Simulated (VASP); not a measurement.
# BaHfO3: single point with LDA

The system is BaHfO3.

```
Ba Hf O
1.0
     4.01321    0.00000    0.00000
     0.00000    4.01321    0.00000
     0.00000    0.00000    4.17038
Ba Hf O
1 1 3
Direct
  0.50000 0.50000 0.99642
  0.00000 0.00000 0.49788
  0.00000 0.50000 0.49889
  0.50000 0.00000 0.49889
  0.00000 0.00000 0.99794
```

This cell differs from its parent crystal: strain -0.0375 x Voigt [1, 1, 0, 0, 0, 0].

```yaml
Program: VASP 6.6.1
Task: single point
Functional: LDA
Potentials_or_basis: VASP PAW LDA potentials, release 64 (Ba_sv, Hf_pv, O)
Cutoff: 520 eV
k_mesh: 6 × 6 × 6
Occupations: gaussian, width 0.05 eV
Spin: no spin polarisation
```

* Pressure: 9.1 GPa
* Largest force: 0.033 eV/Å
* Band gap on the k mesh: 3.41 eV (least direct gap 3.53 eV)

Forces on the atoms (eV/Å):
```
Ba   0.000  0.000  0.032
Hf   0.000  0.000 -0.033
O    0.000  0.000 -0.009
O    0.000  0.000 -0.009
O    0.000  0.000  0.021
```

Stress tensor (GPa, compression positive):
```
13.29  0.00  0.00
 0.00 13.29  0.00
 0.00  0.00  0.78
```

Levels at points of the mesh, in eV from the valence-band top:
| k point | band 15 | band 16 | band 17 | band 18 | band 19 | band 20 | band 21 | band 22 | band 23 | band 24 |
| --- | --- | --- | --- | --- | --- | --- | --- | --- | --- | --- |
| (0.00, 0.00, 0.00) | -1.11 | -1.11 | -0.25 | -0.12 | -0.12 | 3.41 | 3.41 | 3.63 | 4.40 | 4.76 |
| (0.50, 0.00, 0.00) | -2.06 | -2.04 | -1.96 | -0.55 | -0.42 | 4.10 | 6.77 | 6.86 | 6.92 | 7.13 |
| (0.50, 0.50, 0.00) | -2.99 | -1.01 | -0.79 | -0.79 | -0.07 | 6.69 | 6.69 | 6.92 | 7.44 | 8.90 |
| (0.00, 0.00, 0.50) | -2.01 | -1.66 | -1.66 | -0.39 | -0.39 | 4.18 | 6.29 | 6.36 | 6.36 | 6.90 |
| (0.50, 0.00, 0.50) | -2.63 | -1.06 | -1.05 | -0.77 | -0.22 | 6.31 | 6.76 | 6.98 | 6.99 | 8.53 |
| (0.50, 0.50, 0.50) | -2.51 | -2.51 | -0.09 | -0.09 | 0.00 | 6.13 | 6.13 | 6.41 | 8.28 | 8.28 |

Run time: 34 s on 1 thread of Intel(R) Xeon(R) Platinum 8488C (Sapphire Rapids) (shared host), peak memory 0.19 GiB.

Caveat: the cell differs from its parent crystal (strain -0.0375 x Voigt [1, 1, 0, 0, 0, 0]); the stress differs along the axes, from 1 to 13 GPa; spin-orbit coupling is left out, which moves the levels of the heavy elements. A k mesh can miss the band edges.
